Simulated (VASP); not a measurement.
Set up this calculation in VASP 6.6.1, as the native input.

| Item | Value |
| --- | --- |
| Task | relaxation of cell and atoms |
| Functional | LDA |
| Potentials or basis | VASP PAW LDA potentials, release 64 (Zn) |
| Cutoff | 500 eV |
| k mesh | 10 × 10 × 10 |
| Occupations | fermi-dirac, width 0.1 eV |
| Spin | no spin polarisation |
| Dipole correction | no |
| Further INCAR settings | ALGO = Normal; EDIFF = 1e-07; IBRION = 2; EDIFFG = -0.005; NSW = 100; ISIF = 3 |

The structure of Zn lies in POSCAR:

```
Zn
1.0
   -1.5690370000      1.5690370000      1.5690370000
    1.5690370000     -1.5690370000      1.5690370000
    1.5690370000      1.5690370000     -1.5690370000
Zn
1
Direct
    0.0000000000      0.0000000000      0.0000000000
```

This isn't the form of Zn at room conditions, which is hcp.

The input as run:

INCAR

```
PREC = Accurate ; ENCUT = 500
EDIFF = 1E-7 ; ISMEAR = -1
SIGMA = 0.1 ; LREAL = False
LASPH = True ; NELM = 120
ALGO = Normal ; ISIF = 3
LWAVE = False ; LCHARG = False
IBRION = 2 ; NSW = 100
EDIFFG = -0.005 ; GGA_COMPAT = False
NELMIN = 4
```

KPOINTS

```
Automatic mesh
0
Gamma
  10 10 10
```

Potentials or basis: VASP PAW LDA potentials, release 64 (Zn).

Launch:

```sh
$ cat potpaw_LDA.64/Zn/POTCAR > POTCAR
$ mpirun -np 1 vasp_std > vasp.out
```

Results of the run:

* Relaxed volume: 13.85 Å³/atom
* Relaxed cell: a = 2.620 Å, b = 2.620 Å, c = 2.620 Å, α = 109.47°, β = 109.47°, γ = 109.47°
* Space group after relaxing (to 0.1 Å): Im-3m (No. 229)
* Energy gained by relaxing: 44.8 meV/atom
* Ionic steps: 4
* Pressure after relaxing: -0.1 GPa
* Band gap on the k mesh: zero (bands 6 and 7 overlap by 5.16 eV)

It took 18 s on 1 thread of Intel Xeon 8481C, with other jobs on the host, peak memory 0.12 GiB.
